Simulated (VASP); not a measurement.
# Pd (Im-3m) in VASP: single point with r2SCAN

Aim: the single point of Pd with r2SCAN.

All numbers are computed with VASP 6.6.1; they aren't measurements. Logs are shortened: lines on timing, memory, paths and dates and some standing lists are left out, and cuts for length are marked.

### 1 The cell of the first run

The structure is cubic, space group Im-3m (No. 229). The conventional cell has a = 3.111 Å, b = 3.111 Å, c = 3.111 Å, α = 90.00°, β = 90.00°, γ = 90.00°. Within 3.6 Å of Pd (site symmetry m-3m) lie 14 Pd at 2.69 to 3.11 Å.

This isn't the form of Pd at room conditions, which is fcc.

### 2 Single point, r2SCAN

POSCAR

```
Pd
1.0
   -1.5556542989      1.5556542989      1.5556542989
    1.5556542989     -1.5556542989      1.5556542989
    1.5556542989      1.5556542989     -1.5556542989
Pd
1
Direct
    0.0000000000      0.0000000000      0.0000000000
```

INCAR.step1

```
  PREC = Accurate
  ENCUT = 550
  ISMEAR = 0
  SIGMA = 0.05
  LREAL = False
  LASPH = True
  NELM = 120
  NBANDS = 11
  GGA = PE
  ALGO = Normal
  EDIFF = 1E-5
  LWAVE = True
  LCHARG = False
  GGA_COMPAT = False
```

INCAR.step2

```
  PREC = Accurate
  ENCUT = 550
  EDIFF = 1E-6
  ISMEAR = 0
  SIGMA = 0.05
  LREAL = False
  LASPH = True
  NELM = 120
  ALGO = Normal
  ISIF = 2
  LWAVE = False
  LCHARG = False
  METAGGA = R2SCAN
  LMIXTAU = True
  NBANDS = 11
  ISTART = 1
  GGA_COMPAT = False
```

KPOINTS

```
Automatic mesh
0
Gamma
  8 8 8
```

Potentials or basis: VASP PAW PBE potentials, release 64 (Pd).

Command:

```console
cat potpaw_PBE.64/Pd/POTCAR > POTCAR
cp INCAR.step1 INCAR
mpirun -np 1 vasp_std > vasp.out
cp INCAR.step2 INCAR
mpirun -np 1 vasp_std > vasp.out
```

OUTCAR:

```text
PREC = Accurate
   ENCUT = 550
   EDIFF = 1E-6
   ISMEAR = 0
   LREAL = False
   LASPH = True
   NELM = 120
   ISIF = 2
   METAGGA = R2SCAN
   ISTART = 1

 ion  position               nearest neighbor table
   1  0.000  0.000  0.000-

  LATTYP: Found a body centered cubic cell.
 ALAT       =     3.1113085978

  Lattice vectors:

 A1 = (  -1.5556542989,   1.5556542989,   1.5556542989)
 A2 = (   1.5556542989,  -1.5556542989,   1.5556542989)
 A3 = (   1.5556542989,   1.5556542989,  -1.5556542989)

Analysis of symmetry for initial positions (statically):
=====================================================================
 Subroutine PRICEL returns:
 Original cell was already a primitive cell.

 Routine SETGRP: Setting up the symmetry group for a
 body centered cubic supercell.

 Subroutine GETGRP returns: Found 48 space group operations
 (whereof 48 operations were pure point group operations)
 out of a pool of 48 trial point group operations.

The static configuration has the point symmetry O_h .

Analysis of symmetry for dynamics (positions and initial velocities):
=====================================================================
 Subroutine PRICEL returns:
 Original cell was already a primitive cell.

 Routine SETGRP: Setting up the symmetry group for a
 body centered cubic supercell.

 Subroutine GETGRP returns: Found 48 space group operations
 (whereof 48 operations were pure point group operations)
 out of a pool of 48 trial point group operations.

The dynamic configuration has the point symmetry O_h .

 Subroutine INISYM returns: Found 48 space group operations
 (whereof 48 operations are pure point group operations),
 and found     1 'primitive' translations

----------------------------------------------------------------------------------------

                                     Primitive cell

  volume of cell :      15.0591

  direct lattice vectors                    reciprocal lattice vectors
    -1.555654299  1.555654299  1.555654299     0.000000000  0.321408169  0.321408169
     1.555654299 -1.555654299  1.555654299     0.321408169  0.000000000  0.321408169
     1.555654299  1.555654299 -1.555654299     0.321408169  0.321408169  0.000000000

  length of vectors
     2.694472285  2.694472285  2.694472285     0.454539792  0.454539792  0.454539792

  position of ions in fractional coordinates (direct lattice)
     0.000000000  0.000000000  0.000000000

  ion indices of the primitive-cell ions
   primitive index   ion index
                 1           1

----------------------------------------------------------------------------------------

 KPOINTS: Automatic mesh

Automatic generation of k-mesh.
 Grid dimensions read from file:
 generate k-points for:    8    8    8

 Generating k-lattice:

  Cartesian coordinates                     Fractional coordinates (reciprocal lattice)
     0.000000000  0.040176021  0.040176021     0.125000000  0.000000000  0.000000000
     0.040176021  0.000000000  0.040176021     0.000000000  0.125000000  0.000000000
     0.040176021  0.040176021  0.000000000     0.000000000  0.000000000  0.125000000

  Length of vectors
     0.056817474  0.056817474  0.056817474

  Shift w.r.t. Gamma in fractional coordinates (k-lattice)
     0.000000000  0.000000000  0.000000000

 Subroutine IBZKPT returns following result:
 ===========================================

 Found     29 irreducible k-points:

 Following reciprocal coordinates:
            Coordinates               Weight
  0.000000  0.000000  0.000000      1.000000
  0.125000  0.000000  0.000000     12.000000
  0.250000  0.000000  0.000000     12.000000
  0.375000  0.000000  0.000000     12.000000
  0.500000  0.000000  0.000000      6.000000
  0.125000  0.125000  0.000000     24.000000
[... 16 lines left out ...]
 -0.250000  0.250000  0.250000      6.000000
 -0.375000  0.375000  0.250000     24.000000
 [... further k-points ...]
   k-points           NKPTS =     29   k-points in BZ     NKDIM =     29   number of bands    NBANDS=     11
   number of dos      NEDOS =    301   number of ions     NIONS =      1
   total plane-waves  NPLWV =  13824
   dimension x,y,z NGX =    24 NGY =   24 NGZ =   24
   dimension x,y,z NGXF=    48 NGYF=   48 NGZF=   48
   ions per type =               1
   NGX,Y,Z   is equivalent  to a cutoff of  14.81, 14.81, 14.81 a.u.
   NGXF,Y,Z  is equivalent  to a cutoff of  29.62, 29.62, 29.62 a.u.
 SYSTEM =  unknown system
   PREC   = accura    normal or accurate (medium, high low for compatibility)
   ISTART =      1    job   : 0-new  1-cont  2-samecut
   ICHARG =      0    charge: 1-file 2-atom 10-const
   ISPIN  =      1    spin polarized calculation?
   LNONCOLLINEAR =      F non collinear calculations
   LSORBIT =      F    spin-orbit coupling
   LASPH  =      T    aspherical Exc in radial PAW
   ENCUT  =  550.0 eV  40.42 Ry    6.36 a.u.   5.15  5.15  5.15*2*pi/ulx,y,z
   NELM   =    120;   NELMIN=  2; NELMDL=  0     # of ELM steps
   EDIFF  = 0.1E-05   stopping-criterion for ELM
   LREAL  =      F    real-space projection
   EDIFFG = 0.1E-04   stopping-criterion for IOM
   NSW    =      0    number of steps for IOM
   IBRION =     -1    ionic relax: 0-MD 1-quasi-New 2-CG
   NFREE  =      0    steps in history (QN), initial steepest desc. (CG)
   ISIF   =      2    stress and relaxation
   ISYM   =      2    0-nonsym 1-usesym 2-fastsym
   POTIM  = 0.5000    time-step for ionic-motion
   TEBEG  =    0.0;   TEEND  =   0.0 temperature during run
   PSTRESS=    0.0 pullay stress
   NELECT =      10.0000    total number of electrons
   NUPDOWN=      -1.0000    fix difference up-down
   EMIN   =  10.00;   EMAX   =-10.00  energy-range for DOS
   EFERMI =   0.00;   METHOD = LEGACY
   ISMEAR =     0;   SIGMA  =   0.05  broadening in eV -4-tet -1-fermi 0-gaus
   EFERMI_NEDOS =   21; number of points for ismear=-14 and -15
   IALGO  =     38    algorithm
   IMIX   =      4    mixing-type and parameters
     AMIX     =   0.40;   BMIX     =  1.00
     AMIX_MAG =   1.60;   BMIX_MAG =  1.00
  volume/ion in A,a.u.               =      15.06       101.62
  Fermi-wavevector in a.u.,A,eV,Ry     =   1.428264  2.699027 27.755032  2.039937
  Thomas-Fermi vector in A             =   2.548344
   LORBIT       =      0    0 simple, 1 ext, 2 COOP (PROOUT), +10 PAW based schemes
   METAGGA = R2SCAN    functional components
   LHFCALC =     F    Hartree Fock is set to
   AEXX    =    0.0000 exact exchange contribution
   IVDW    =     0    specifies the selected vdW correction
   LEPSILON=     F    determine dielectric tensor
   LRPA    =     F    only Hartree local field effects (RPA)
 non-spin polarized calculation
 Gauss-broadening in eV      SIGMA  =   0.05
  energy-cutoff  :      550.00
  volume of cell :       15.06
 maximum number of plane-waves:       466
 NGX is ok and might be reduce to    24

 number of electron      10.0000001 magnetization

 Free energy of the ion-electron system (eV)
  ---------------------------------------------------
  ext. energy  EPLUGINS =         0.00000000
  ---------------------------------------------------
  free energy    TOTEN  =       -22.88141521 eV

  energy without entropy =      -22.87741589  energy(sigma->0) =      -22.87941555

 E-fermi :   9.2436     XC(G=0): -13.9648

 val. band max:        9.2393504483   @ k =  -0.3750   0.5000   0.1250
 cond. band min:       9.2808739513   @ k =  -0.3750   0.5000   0.2500
 fundamental gap:      0.0415235030
 Fermi energy:         9.2435689657

 k-point     1 :       0.0000    0.0000    0.0000
  band No.  band energies     occupation
      1       2.2603      2.00000
      2       6.3177      2.00000
      3       6.3177      2.00000
      4       6.3177      2.00000
      5       8.2589      2.00000
      6       8.2589      2.00000
      7      29.5795      0.00000
      8      29.5795      0.00000
      9      29.5795      0.00000
     10      31.9292      0.00000
     11      38.1598      0.00000

 k-point     2 :       0.1250    0.0000    0.0000
  band No.  band energies     occupation
      1       2.8492      2.00000
      2       6.1245      2.00000
      3       6.3267      2.00000
      4       6.7413      2.00000
      5       8.0648      2.00000
      6       8.2753      2.00000
      7      28.9284      0.00000
      8      29.4966      0.00000
      9      30.2716      0.00000
     10      31.9119      0.00000
     11      35.3308      0.00000

 k-point     3 :       0.2500    0.0000    0.0000
  band No.  band energies     occupation
      1       4.0383      2.00000
      2       5.6849      2.00000
      3       6.6690      2.00000
      4       7.8735      2.00000
      5       7.9456      2.00000
      6       8.3384      2.00000
      7      25.3374      0.00000
      8      27.8976      0.00000
      9      31.8916      0.00000
     10      31.9688      0.00000
     11      32.7803      0.00000

 k-point     4 :       0.3750    0.0000    0.0000
  band No.  band energies     occupation
      1       4.1582      2.00000
      2       5.2778      2.00000
      3       8.0705      2.00000
      4       8.4374      2.00000
      5       8.9320      2.00000
      6       9.2259      1.38363
      7      20.3996      0.00000
      8      25.9326      0.00000
      9      29.2537      0.00000
     10      31.8988      0.00000
     11      33.6750      0.00000
[... 239 lines left out ...]
 k-point    22 :       0.2500    0.2500    0.2500
  band No.  band energies     occupation
      1       5.7278      2.00000
      2       5.7278      2.00000
      3       5.7278      2.00000
      4       8.5382      2.00000
      5       8.5382      2.00000
      6      18.5456      0.00000
      7      19.1852      0.00000
      8      19.1852      0.00000
      9      19.1852      0.00000
     10      31.9774      0.00000
     11      41.3114      0.00000

 k-point    23 :      -0.2500    0.2500    0.2500
  band No.  band energies     occupation
      1       5.2744      2.00000
      2       5.9570      2.00000
      3       6.9748      2.00000
      4       6.9748      2.00000
      5       7.7928      2.00000
      6      10.0515      0.00000
      7      26.8316      0.00000
      8      26.8316      0.00000
      9      26.9579      0.00000
     10      27.4940      0.00000
     11      31.9601      0.00000

 k-point    24 :      -0.3750    0.3750    0.2500
  band No.  band energies     occupation
      1       5.0566      2.00000
      2       5.4565      2.00000
      3       6.9803      2.00000
      4       7.5684      2.00000
      5       8.9709      2.00000
      6      12.4335      0.00000
      7      21.6928      0.00000
      8      24.2692      0.00000
      9      26.7484      0.00000
     10      29.2664      0.00000
     11      31.9439      0.00000

 [... further k-points ...]

------------------------ aborting loop because EDIFF is reached ----------------------------------------

  FORCE on cell =-STRESS in cart. coord.  units (eV):
  Direction    XX          YY          ZZ          XY          YZ          ZX
  --------------------------------------------------------------------------------------
  -------------------------------------------------------------------------------------
  Total        0.0527700      0.0527700      0.0527700     -0.0000000     -0.0000000      0.0000000
  in kB        5.6143382      5.6143382      5.6143382     -0.0000000     -0.0000000      0.0000000
  external PRESSURE =       5.6143382 kB  Pullay stress =       0.0000000 kB

 VOLUME and BASIS-vectors are now :
 -----------------------------------------------------------------------------
  energy-cutoff  :      550.00
  volume of cell :       15.06
      direct lattice vectors                 reciprocal lattice vectors
    -1.555654299  1.555654299  1.555654299     0.000000000  0.321408169  0.321408169
     1.555654299 -1.555654299  1.555654299     0.321408169  0.000000000  0.321408169
     1.555654299  1.555654299 -1.555654299     0.321408169  0.321408169  0.000000000

 POSITION                                       TOTAL-FORCE (eV/Angst)
 -----------------------------------------------------------------------------------
      0.00000      0.00000      0.00000         0.000000     -0.000000     -0.000000
 -----------------------------------------------------------------------------------
    total drift:                                0.000000      0.000000      0.000000

  FREE ENERGIE OF THE ION-ELECTRON SYSTEM (eV)
  ---------------------------------------------------
  free  energy   TOTEN  =       -22.8814152072 eV

  energy  without entropy=      -22.8774158892  energy(sigma->0) =      -22.87941555
```

Run time: 21 s. Hardware: 1 thread of Intel Xeon 8481C, shared host; peak memory 0.14 GiB.

Results:

```
Free energy            : -22.8814 eV
Pressure               : 0.6 GPa
Band gap on the k mesh : zero (bands 5 and 6 overlap by 1.62 eV)
```

Levels at points of the mesh, in eV from the Fermi level:
| k point | band 2 | band 3 | band 4 | band 5 | band 6 | band 7 | band 8 | band 9 |
| --- | --- | --- | --- | --- | --- | --- | --- | --- |
| (0.00, 0.00, 0.00) | -2.93 | -2.93 | -2.93 | -0.98 | -0.98 | 20.34 | 20.34 | 20.34 |
| (0.50, 0.00, 0.00) | -4.13 | -1.04 | -0.75 | 0.64 | 1.74 | 8.23 | 15.92 | 18.59 |
| (0.50, 0.50, 0.50) | -5.24 | 0.25 | 0.25 | 0.25 | 9.77 | 9.77 | 9.77 | 18.22 |

Caveat: the PAW data sets were made with another functional, which shifts forces and pressure a little.

The gap in the log of VASP goes by the Fermi energy; the results here count the filled bands.